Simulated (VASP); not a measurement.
# Ga2SeS3 (P6/mmm) in VASP: relaxation of cell and atoms with PBE

Aim: the relaxation of cell and atoms of Ga2SeS3 with PBE.

All numbers are computed with VASP 6.6.1; they aren't measurements. Logs are shortened: lines on timing, memory, paths and dates and some standing lists are left out, and cuts for length are marked.

### Step 1. The cell of the first run

Symmetry: P6/mmm, No. 191, hexagonal system. The conventional cell has a = 4.189 Å, b = 4.189 Å, c = 9.419 Å, α = 90.00°, β = 90.00°, γ = 120.00°. Ga (site symmetry -6m2) has 9 S at 2.42 to 3.30 Å and 3 Ga at 2.42 Å within 3.3 Å. Se (site symmetry 6/mmm) has 2 S at 2.47 Å within 3.3 Å. Within 3.0 Å of S (site symmetry 6mm) lie 1 S at 2.24 Å and 1 Se at 2.47 Å. Within 3.0 Å of S (site symmetry 6/mmm) lie 2 S at 2.24 Å and 6 Ga at 2.42 Å.

The cell was generated, and may not be a known phase.

### Step 2. Relaxation of cell and atoms, PBE

The input, INCAR:

```
  PREC = Accurate
  ENCUT = 500
  EDIFF = 1E-7
  ISMEAR = 0
  SIGMA = 0.15
  LREAL = False
  LASPH = True
  NELM = 120
  ALGO = Normal
  ISIF = 3
  LWAVE = False
  LCHARG = False
  GGA = PE
  IBRION = 2
  NSW = 36
  EDIFFG = -0.08
  GGA_COMPAT = False
  NELMIN = 4
```

The input, KPOINTS:

```
regular mesh
0
Gamma
  3 3 2
```

The input, POSCAR:

```
Ga2SeS3
1.0
    4.1894273200      0.0000000000      0.0000000000
   -2.0947136600      3.6281504900      0.0000000000
    0.0000000000      0.0000000000      9.4188644900
Ga Se S
2 1 3
Direct
    0.3333333300      0.6666666700      0.0000000000
    0.6666666700      0.3333333300      0.0000000000
    0.0000000000      0.0000000000      0.5000000000
    0.0000000000      0.0000000000      0.2380681500
    0.0000000000      0.0000000000      0.7619318500
    0.0000000000      0.0000000000      0.0000000000
```

Potentials or basis: VASP PAW PBE potentials, release 64 (Ga_d, Se, S).

Run with:

```console
> cat potpaw_PBE.64/Ga_d/POTCAR potpaw_PBE.64/Se/POTCAR potpaw_PBE.64/S/POTCAR > POTCAR
> mpirun -np 1 vasp_std > vasp.out
```

OUTCAR:

```text
PREC = Accurate
   ENCUT = 500
   EDIFF = 1E-7
   ISMEAR = 0
   LREAL = False
   LASPH = True
   NELM = 120
   ISIF = 3
   GGA = PE
   IBRION = 2
   NSW = 36
   EDIFFG = -0.08
   NELMIN = 4

 ion  position               nearest neighbor table
   1  0.333  0.667  0.000-   6 2.42   2 2.42   2 2.42   6 2.42   6 2.42   2 2.42
   2  0.667  0.333  0.000-   6 2.42   1 2.42   1 2.42   6 2.42   6 2.42   1 2.42
   3  0.000  0.000  0.500-   4 2.47   5 2.47
   4  0.000  0.000  0.238-   6 2.24   3 2.47
   5  0.000  0.000  0.762-   6 2.24   3 2.47
   6  0.000  0.000  0.000-   4 2.24   5 2.24   1 2.42   2 2.42   2 2.42   1 2.42   2 2.42   1 2.42

  LATTYP: Found a hexagonal cell.
 ALAT       =     4.1894273200
 C/A-ratio  =     2.2482463045

  Lattice vectors:

 A1 = (   4.1894273200,   0.0000000000,   0.0000000000)
 A2 = (  -2.0947136600,   3.6281504900,   0.0000000000)
 A3 = (   0.0000000000,   0.0000000000,   9.4188644900)

Analysis of symmetry for initial positions (statically):
=====================================================================
 Subroutine PRICEL returns:
 Original cell was already a primitive cell.

 Routine SETGRP: Setting up the symmetry group for a
 hexagonal supercell.

 Subroutine GETGRP returns: Found 24 space group operations
 (whereof 24 operations were pure point group operations)
 out of a pool of 24 trial point group operations.

The static configuration has the point symmetry D_6h.

Analysis of symmetry for dynamics (positions and initial velocities):
=====================================================================
 Subroutine PRICEL returns:
 Original cell was already a primitive cell.

 Routine SETGRP: Setting up the symmetry group for a
 hexagonal supercell.

 Subroutine GETGRP returns: Found 24 space group operations
 (whereof 24 operations were pure point group operations)
 out of a pool of 24 trial point group operations.

The dynamic configuration has the point symmetry D_6h.

 Subroutine INISYM returns: Found 24 space group operations
 (whereof 24 operations are pure point group operations),
 and found     1 'primitive' translations

----------------------------------------------------------------------------------------

                                     Primitive cell

  volume of cell :     143.1655

  direct lattice vectors                    reciprocal lattice vectors
     4.189427320  0.000000000  0.000000000     0.238696109  0.137811263  0.000000000
    -2.094713660  3.628150490  0.000000000     0.000000000  0.275622525  0.000000000
     0.000000000  0.000000000  9.418864490     0.000000000  0.000000000  0.106169911

  length of vectors
     4.189427320  4.189427323  9.418864490     0.275622525  0.275622525  0.106169911

  position of ions in fractional coordinates (direct lattice)
     0.333333330  0.666666670  0.000000000
     0.666666670  0.333333330  0.000000000
     0.000000000  0.000000000  0.500000000
     0.000000000  0.000000000  0.238068150
     0.000000000  0.000000000  0.761931850
     0.000000000  0.000000000  0.000000000

  ion indices of the primitive-cell ions
   primitive index   ion index
                 1           1
                 2           2
                 3           3
                 4           4
                 5           5
                 6           6

----------------------------------------------------------------------------------------

 KPOINTS: regular mesh

Automatic generation of k-mesh.
 Grid dimensions read from file:
 generate k-points for:    3    3    2

 Generating k-lattice:

  Cartesian coordinates                     Fractional coordinates (reciprocal lattice)
     0.079565370  0.045937088  0.000000000     0.333333333  0.000000000  0.000000000
     0.000000000  0.091874175  0.000000000     0.000000000  0.333333333  0.000000000
     0.000000000  0.000000000  0.053084955     0.000000000  0.000000000  0.500000000

  Length of vectors
     0.091874175  0.091874175  0.053084955

  Shift w.r.t. Gamma in fractional coordinates (k-lattice)
     0.000000000  0.000000000  0.000000000

 Subroutine IBZKPT returns following result:
 ===========================================

 Found      6 irreducible k-points:

 Following reciprocal coordinates:
            Coordinates               Weight
  0.000000  0.000000  0.000000      1.000000
  0.333333  0.000000  0.000000      6.000000
  0.333333  0.333333  0.000000      2.000000
  0.000000  0.000000  0.500000      1.000000
  0.333333  0.000000  0.500000      6.000000
  0.333333  0.333333  0.500000      2.000000
   k-points           NKPTS =      6   k-points in BZ     NKDIM =      6   number of bands    NBANDS=     30
   number of dos      NEDOS =    301   number of ions     NIONS =      6
   total plane-waves  NPLWV =  71680
   dimension x,y,z NGX =    32 NGY =   32 NGZ =   70
   dimension x,y,z NGXF=    64 NGYF=   64 NGZF=  140
   ions per type =               2   1   3
   NGX,Y,Z   is equivalent  to a cutoff of  12.70, 12.70, 12.36 a.u.
   NGXF,Y,Z  is equivalent  to a cutoff of  25.40, 25.40, 24.71 a.u.
 SYSTEM =  unknown system
   PREC   = accura    normal or accurate (medium, high low for compatibility)
   ISTART =      0    job   : 0-new  1-cont  2-samecut
   ICHARG =      2    charge: 1-file 2-atom 10-const
   ISPIN  =      1    spin polarized calculation?
   LNONCOLLINEAR =      F non collinear calculations
   LSORBIT =      F    spin-orbit coupling
   LASPH  =      T    aspherical Exc in radial PAW
   ENCUT  =  500.0 eV  36.75 Ry    6.06 a.u.   7.64  7.64 17.17*2*pi/ulx,y,z
   NELM   =    120;   NELMIN=  4; NELMDL= -5     # of ELM steps
   EDIFF  = 0.1E-06   stopping-criterion for ELM
   LREAL  =      F    real-space projection
   EDIFFG = -.8E-01   stopping-criterion for IOM
   NSW    =     36    number of steps for IOM
   IBRION =      2    ionic relax: 0-MD 1-quasi-New 2-CG
   NFREE  =      1    steps in history (QN), initial steepest desc. (CG)
   ISIF   =      3    stress and relaxation
   ISYM   =      2    0-nonsym 1-usesym 2-fastsym
   POTIM  = 0.5000    time-step for ionic-motion
   TEBEG  =    0.0;   TEEND  =   0.0 temperature during run
   PSTRESS=    0.0 pullay stress
   NELECT =      50.0000    total number of electrons
   NUPDOWN=      -1.0000    fix difference up-down
   EMIN   =  10.00;   EMAX   =-10.00  energy-range for DOS
   EFERMI =   0.00;   METHOD = LEGACY
   ISMEAR =     0;   SIGMA  =   0.15  broadening in eV -4-tet -1-fermi 0-gaus
   EFERMI_NEDOS =   21; number of points for ismear=-14 and -15
   IALGO  =     38    algorithm
   IMIX   =      4    mixing-type and parameters
     AMIX     =   0.40;   BMIX     =  1.00
     AMIX_MAG =   1.60;   BMIX_MAG =  1.00
  volume/ion in A,a.u.               =      23.86       161.02
  Fermi-wavevector in a.u.,A,eV,Ry     =   1.152883  2.178633 18.084045  1.329140
  Thomas-Fermi vector in A             =   2.289531
   LORBIT       =      0    0 simple, 1 ext, 2 COOP (PROOUT), +10 PAW based schemes
   GGA     = PE    functional components
   LHFCALC =     F    Hartree Fock is set to
   AEXX    =    0.0000 exact exchange contribution
   IVDW    =     0    specifies the selected vdW correction
   LEPSILON=     F    determine dielectric tensor
   LRPA    =     F    only Hartree local field effects (RPA)
 conjugate gradient relaxation of ions
 non-spin polarized calculation
 Gauss-broadening in eV      SIGMA  =   0.15
  energy-cutoff  :      500.00
  volume of cell :      143.17
 maximum number of plane-waves:      3653
 NGX is ok and might be reduce to    30

--------------------------------------- Ionic step        1  -------------------------------------------

 number of electron      50.0000007 magnetization

 Free energy of the ion-electron system (eV)
  ---------------------------------------------------
  ext. energy  EPLUGINS =         0.00000000
  ---------------------------------------------------
  free energy    TOTEN  =       -15.57591479 eV

  energy without entropy =      -15.48110265  energy(sigma->0) =      -15.52850872

------------------------ aborting loop because EDIFF is reached ----------------------------------------

  FORCE on cell =-STRESS in cart. coord.  units (eV):
  Direction    XX          YY          ZZ          XY          YZ          ZX
  --------------------------------------------------------------------------------------
  -------------------------------------------------------------------------------------
  Total       11.8480331     11.8480332      3.9499706      0.0000000     -0.0000000      0.0000000
  in kB      132.5923113    132.5923116     44.2044446      0.0000000     -0.0000000      0.0000000
  external PRESSURE =     103.1296892 kB  Pullay stress =       0.0000000 kB
[... 145 lines left out ...]
  energy  without entropy=      -17.8572991398  energy(sigma->0) =      -17.87097529

--------------------------------------- Ionic step        5  -------------------------------------------

 number of electron      50.0000033 magnetization

 E-fermi :  -0.2867     XC(G=0):  -6.9617

 val. band max:       -0.4003052975   @ k =   0.3333   0.3333   0.5000
 cond. band min:      -0.0312431834   @ k =   0.3333   0.0000   0.5000
 fundamental gap:      0.3690621141
 Fermi energy:        -0.2866762769

 k-point     1 :       0.0000    0.0000    0.0000
  band No.  band energies     occupation
      1     -15.0392      2.00000
      2     -14.9716      2.00000
      3     -14.9716      2.00000
      4     -14.9692      2.00000
      5     -14.9692      2.00000
      6     -14.9149      2.00000
[... 344 lines left out ...]
  energy  without entropy=      -18.1582614238  energy(sigma->0) =      -18.18262408

--------------------------------------- Ionic step        9  -------------------------------------------

 number of electron      50.0000025 magnetization

 Free energy of the ion-electron system (eV)
  ---------------------------------------------------
  ext. energy  EPLUGINS =         0.00000000
  ---------------------------------------------------
  free energy    TOTEN  =       -18.22303575 eV

  energy without entropy =      -18.17486707  energy(sigma->0) =      -18.19895141

 E-fermi :   0.2044     XC(G=0):  -7.0322

 val. band max:        0.1087813875   @ k =   0.3333   0.0000   0.0000
 cond. band min:       0.3518736097   @ k =   0.0000   0.0000   0.0000
 fundamental gap:      0.2430922223
 Fermi energy:         0.2044020510

 k-point     1 :       0.0000    0.0000    0.0000
  band No.  band energies     occupation
      1     -14.7027      2.00000
      2     -14.6404      2.00000
      3     -14.6404      2.00000
      4     -14.6344      2.00000
      5     -14.6344      2.00000
      6     -14.5847      2.00000
[... 220 lines left out ...]
  FREE ENERGIE OF THE ION-ELECTRON SYSTEM (eV)
  ---------------------------------------------------
  free  energy   TOTEN  =       -18.2230357481 eV

  energy  without entropy=      -18.1748670711  energy(sigma->0) =      -18.19895141

 reached required accuracy - stopping structural energy minimisation
```

Run time: 4.6 min. Hardware: 1 thread of Intel Xeon (Emerald Rapids), shared host; peak memory 0.27 GiB.

Results:

| Quantity | Value |
| --- | --- |
| Free energy | -18.2230 eV |
| Relaxed volume | 36.84 Å³/atom |
| Relaxed cell | a = 5.151 Å, b = 5.151 Å, c = 9.618 Å, α = 90.00°, β = 90.00°, γ = 120.00° |
| Space group after relaxing (to 0.1 Å) | P6/mmm (No. 191) |
| Energy gained by relaxing | 441.2 meV/atom |
| Ionic steps | 9 |
| Pressure after relaxing | -0.2 GPa |
| Largest force after relaxing | 0.013 eV/Å |
| Band gap on the k mesh | zero (bands 25 and 26 overlap by 0.37 eV) |

Forces in eV/Å, atoms in the order of the input:
```
Ga   0.000  0.000  0.000
Ga   0.000  0.000  0.000
Se   0.000  0.000  0.000
S    0.000  0.000  0.013
S    0.000  0.000 -0.013
S    0.000  0.000  0.000
```

The path:
| step | energy change (eV) | largest force (eV/Å) | pressure (GPa) | volume (Å³) |
| --- | --- | --- | --- | --- |
| 1 | 0.0000 | 1.9643 | 10.31 | 143.17 |
| 2 | -1.7175 | 1.1879 | 1.35 | 177.20 |
| 3 | -2.1504 | 1.0319 | 0.14 | 197.39 |
| 4 | -2.3087 | 0.9378 | -2.55 | 241.90 |
| 5 | -2.3594 | 0.9596 | -1.96 | 227.37 |
| 6 | -2.4181 | 1.3301 | 0.96 | 225.20 |
| 7 | -2.6310 | 0.1055 | -0.65 | 226.44 |
| 8 | -2.6311 | 0.0791 | -0.62 | 226.41 |
| 9 | -2.6471 | 0.0127 | -0.24 | 221.04 |

Final structure:
```
Ga Se S
1.0
     5.15144    0.00000    0.00000
    -2.57572    4.46128    0.00000
     0.00000    0.00000    9.61780
Ga Se S
2 1 3
Direct
  0.33333 0.66667 0.00000
  0.66667 0.33333 0.00000
  0.00000 0.00000 0.50000
  0.00000 0.00000 0.26544
  0.00000 0.00000 0.73456
  0.00000 0.00000 0.00000
```

Caveat: the k points lie up to 0.47 Å⁻¹ apart in the final cell; the volume moved by over 15 % at a fixed basis, so the end points are rough.

The gap in the log of VASP goes by the Fermi energy; the results here count the filled bands.